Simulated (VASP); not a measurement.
A run of VASP 6.6.1:

File INCAR:

```
ALGO     = Normal         # electronic algorithm
EDIFF    = 1E-6           # SCF threshold, eV
ENCUT    = 500            # plane-wave cutoff, eV
GGA      = PE             # functional
GGA_COMPAT= False        
ISIF     = 2              # what is computed and relaxed
ISMEAR   = 0              # smearing method
LASPH    = True           # aspherical terms in the spheres
LCHARG   = True           # write CHGCAR
LELF     = True           # ELF
LREAL    = False          # projectors in reciprocal space
LVHAR    = True         
LWAVE    = False          # write WAVECAR
NBANDS   = 30             # bands
NELM     = 120            # most SCF steps
PREC     = Accurate       # precision mode
SIGMA    = 0.2            # smearing width, eV
```

Contents of KPOINTS:

```
k-points
0
Gamma
  4 4 4
```

Contents of POSCAR:

```
Sb7S
1.0
    6.1378721957      0.0000000000      0.0000000000
    0.0000000000      6.1378721957      0.0000000000
    0.0000000000      0.0000000000      6.1378721957
Sb S
7 1
Direct
    0.5000000000      0.0000000000      0.0000000000
    0.0000000000      0.5000000000      0.0000000000
    0.0000000000      1.0000000000      0.5000000000
    0.5000000000      0.0000000000      0.5000000000
    0.5000000000      0.5000000000      0.5000000000
    1.0000000000      0.5000000000      0.5000000000
    0.5000000000      0.5000000000      1.0000000000
    0.0000000000      1.0000000000      0.0000000000
```

Potentials or basis: VASP PAW PBE potentials, release 64 (Sb, S).

Run with:

```bash
$ cat potpaw_PBE.64/Sb/POTCAR potpaw_PBE.64/S/POTCAR > POTCAR
$ mpirun -np 1 vasp_std > vasp.out
```

Hardware: 1 thread of Intel Xeon 8481C, on a shared host.

Q: How long does it take, and how much memory?

A: It took 79 s on 1 thread of Intel Xeon 8481C, on a shared host, peak memory 0.33 GiB. Counts: scf iterations 13, k points 10.
